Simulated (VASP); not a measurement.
Nd: single point with PBEsol

Nd:

```xyz
1
Lattice="-1.9620 1.9620 1.9620 1.9620 -1.9620 1.9620 1.9620 1.9620 -1.9620" Properties=species:S:1:pos:R:3 pbc="T T T"
Nd    0.0146   -0.0225   -0.0382
```

This isn't the form of Nd at room conditions, which is double hcp.

```yaml
Program: VASP 6.6.1
Task: single point
Functional: PBEsol
Potentials_or_basis: VASP PAW PBE potentials, release 64 (Nd)
Cutoff: 600 eV
k_mesh: 7 × 7 × 7
Occupations: fermi-dirac, width 0.1 eV
Spin: collinear spin, ferromagnetic start
Starting_moments: "[3.9] μB"
Dipole_correction: no
Further_INCAR_settings: ALGO = Normal; EDIFF = 1e-06; NBANDS = 17
```

The pressure is -1.3 GPa and the net moment is 4.21 μB per cell. The site moments are Nd +3.40 μB and the valence electrons inside the program's atomic spheres are Nd 11.22.

Levels at points of the mesh, in eV from the Fermi level:
Spin up:
```tsv
k point	band 6	band 7	band 8	band 9	band 10	band 11	band 12	band 13
(0.00, 0.00, 0.00)	-0.16	-0.16	-0.16	0.13	0.13	0.13	0.14	1.64
```
Spin down:
```csv
k point,band 3,band 4,band 5,band 6,band 7,band 8
"(0.00, 0.00, 0.00)",-16.27,-16.27,-3.01,1.77,1.77,1.77
```

Run time: 55 s on 1 thread of Intel Xeon 8481C (shared host), peak memory 0.19 GiB.

Caveat: the magnetic or orbital state may not be the lowest; the PAW data sets were made with another functional, which shifts forces and pressure a little; spin-orbit coupling is left out, which moves the levels of the heavy elements; semilocal functionals describe open f shells poorly, which spoils levels, moments and volumes. The state reached can hang on the start; a lower one may exist.
